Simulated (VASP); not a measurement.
Here is a VASP 6.6.1 calculation.

INCAR

```
  PREC = Accurate
  ENCUT = 520
  EDIFF = 1E-7
  ISMEAR = 0
  SIGMA = 0.1
  LREAL = Auto
  LASPH = T
  NELM = 80
  ALGO = Normal
  ISIF = 2
  LWAVE = F
  LCHARG = F
  LDIPOL = T
  IDIPOL = 3
  DIPOL = 0.5 0.5 0.320
  GGA = PE
  NBANDS = 42
```

KPOINTS

```
regular mesh
0
Gamma
  6 4 1
```

File POSCAR:

```
Be24H
1.0
    4.5254381414      0.0000000000      0.0000000000
    0.0000000000      7.1336190818      0.0000000000
    0.0000000000      0.0000000000     19.8685529777
Be H
24 1
Direct
    0.0000000000      0.3750000000      0.2013231665
    0.0000000000      0.8750000000      0.2013231665
    0.5000000000      0.3750000000      0.2013231665
    0.5000000000      0.8750000000      0.2013231665
    0.2500000000      0.1250000000      0.2341987732
    0.2500000000      0.6250000000      0.2341987732
    0.7500000000      0.1250000000      0.2341987732
    0.7500000000      0.6250000000      0.2341987732
    0.2500000000      0.3750000000      0.2999499865
    0.2500000000      0.8750000000      0.2999499865
    0.7500000000      0.3750000000      0.2999499865
    0.7500000000      0.8750000000      0.2999499865
    0.0000000000      0.1250000000      0.3268353583
    0.0000000000      0.6250000000      0.3268353583
    0.5000000000      0.1250000000      0.3268353583
    0.5000000000      0.6250000000      0.3268353583
    0.0000000000      0.3750000000      0.3993099146
    0.0000000000      0.8750000000      0.3993099146
    0.5000000000      0.3750000000      0.3993099146
    0.5000000000      0.8750000000      0.3993099146
    0.2500000000      0.1250000000      0.4211958962
    0.2500000000      0.6250000000      0.4211958962
    0.7500000000      0.1250000000      0.4211958962
    0.7500000000      0.6250000000      0.4211958962
    0.5000000000      0.1250000000      0.4721212659
```

Potentials or basis: VASP PAW PBE potentials, release 64 (Be, H).

Command:

```console
$ cat potpaw_PBE.64/Be/POTCAR potpaw_PBE.64/H/POTCAR > POTCAR
$ mpirun -np 1 vasp_std > vasp.out
```

Predict the largest force.

0.803 eV/Å.

Estimate the band gap on the k mesh.

zero (an odd number of electrons rules out a gap without spin polarisation).

Forces in eV/Å, atoms in the order of the input:
```
Be   0.000 -0.051  0.533
Be   0.000  0.051  0.533
Be   0.000  0.116  0.584
Be   0.000 -0.116  0.584
Be  -0.047  0.000 -0.628
Be   0.002  0.000 -0.803
Be   0.047  0.000 -0.628
Be  -0.002  0.000 -0.803
Be  -0.065  0.064  0.139
Be  -0.065 -0.064  0.139
Be   0.065  0.064  0.139
Be   0.065 -0.064  0.139
Be   0.000  0.000  0.141
Be   0.000  0.000  0.024
Be   0.000  0.000 -0.083
Be   0.000  0.000 -0.156
Be   0.000  0.235 -0.097
Be   0.000 -0.235 -0.097
Be   0.000  0.366 -0.122
Be   0.000 -0.366 -0.122
Be   0.426  0.000  0.259
Be  -0.010  0.000  0.027
Be  -0.426  0.000  0.259
Be   0.010  0.000  0.027
H    0.000  0.000  0.012
```

Time and hardware: the PBE single point behind this (25 atoms in its input) took 21 min of wall time on one MPI rank of Intel Xeon Platinum 8259CL (Skylake/Cascade Lake). The host was shared, so the time is rough.
